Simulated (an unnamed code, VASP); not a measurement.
One calculation of TiAl3, two programs

INCAR

```
PREC = Accurate
ENCUT = 500
EDIFF = 1E-6
ISMEAR = 0
SIGMA = 0.15
LREAL = False
LASPH = True
NELM = 120
ALGO = Normal
ISIF = 2
LWAVE = False
LCHARG = False
GGA = PS
NBANDS = 44
GGA_COMPAT = False
```

Contents of KPOINTS:

```
Automatic mesh
0
Gamma
  12 12 4
```

The input POSCAR:

```
TiAl3
1.0
    0.0000000000     -3.9483448101      0.0000000000
    0.0000000000      0.0000000000     -3.9483448101
   11.8450344303     -0.7896689620      0.0000000000
Ti Al
3 9
Direct
   -0.0166666667      1.0000000000      0.0833333333
   -0.0833333333      1.0000000000      0.4166666667
   -0.1500000000      1.0000000000      0.7500000000
    0.3166666667      0.0000000000      0.9166666667
    0.4500000000      0.0000000000      0.2500000000
    0.3833333333      0.0000000000      0.5833333333
   -0.1833333333      0.5000000000      0.9166666667
   -0.0500000000      0.5000000000      0.2500000000
   -0.1166666667      0.5000000000      0.5833333333
    0.3500000000      0.5000000000      0.7500000000
    0.4833333333      0.5000000000      0.0833333333
    0.4166666667      0.5000000000      0.4166666667
```

Input for the unnamed code:

```yaml
crystal:
  lattice:
    - [0.0, -3.9483448101, 0.0]
    - [0.0, 0.0, -3.9483448101]
    - [11.8450344302, -0.789668962, 0.0]
  atoms:
    - { symbol: Ti, position: [-0.0166666667, 1.0, 0.0833333333] }
    - { symbol: Ti, position: [-0.0833333333, 1.0, 0.4166666667] }
    - { symbol: Ti, position: [-0.15, 1.0, 0.75] }
    - { symbol: Al, position: [0.3166666667, 0.0, 0.9166666667] }
    - { symbol: Al, position: [0.45, 0.0, 0.25] }
    - { symbol: Al, position: [0.3833333333, 0.0, 0.5833333333] }
    - { symbol: Al, position: [-0.1833333333, 0.5, 0.9166666667] }
    - { symbol: Al, position: [-0.05, 0.5, 0.25] }
    - { symbol: Al, position: [-0.1166666667, 0.5, 0.5833333333] }
    - { symbol: Al, position: [0.35, 0.5, 0.75] }
    - { symbol: Al, position: [0.4833333333, 0.5, 0.0833333333] }
    - { symbol: Al, position: [0.4166666667, 0.5, 0.4166666667] }
basis:
  ecutwfc: 420
kpoints:
  mp_grid: { grid: [12, 12, 4] }
hamiltonian:
  xc: pbesol
scf:
  occupations: { method: gaussian, width: 0.15 }
output:
  forces: true
  stress: true
  eigenvalues: true
```

Alike in both runs: task single point; functional PBEsol; k mesh 12 × 12 × 4; occupations gaussian, width 0.15 eV; no spin polarisation.

```csv
,VASP,unnamed code
version,VASP 6.6.1,unnamed code
potentials or method,"VASP PAW PBE potentials, release 64 (Ti_sv, Al)","scalar-relativistic, plane waves, PAW"
plane-wave cutoff (eV),500,420
valence electrons in the cell,63,63
```

The unnamed code gave:

- gap on the k mesh at the Fermi level (eV): none
- pressure (GPa): 3.0
- traceless stress, the component that is largest in VASP (GPa): 5.97
- rms of the force components (eV/Å): 0.911

Q: Estimate VASP's values.

A: gap on the k mesh at the Fermi level (eV): none; pressure (GPa): 3.1; traceless stress, the component that is largest in VASP (GPa): 5.99; rms of the force components (eV/Å): 0.913.

VASP's potentials were made for PBE, not for PBEsol. Atom by atom the forces differ by 0.003 eV/Å (rms over components). A gap of «none» marks a metal or a gap that the smearing closes. With one functional, cell and mesh, what is left measures potentials, basis and numerics.

Cost of the runs:

- unnamed code: 75 s of wall time on 2 threads of an Arm Neoverse V1, started by `dft run input.yaml --threads 2 --pin off --max-ram 5120MiB --backend cpu --events-out ev --progress --plain --runs-dir out`.

Each time is that of a single run on a host shared with other jobs, which can slow it. A run may also have computed things that aren't shown. The unnamed code was a development build.
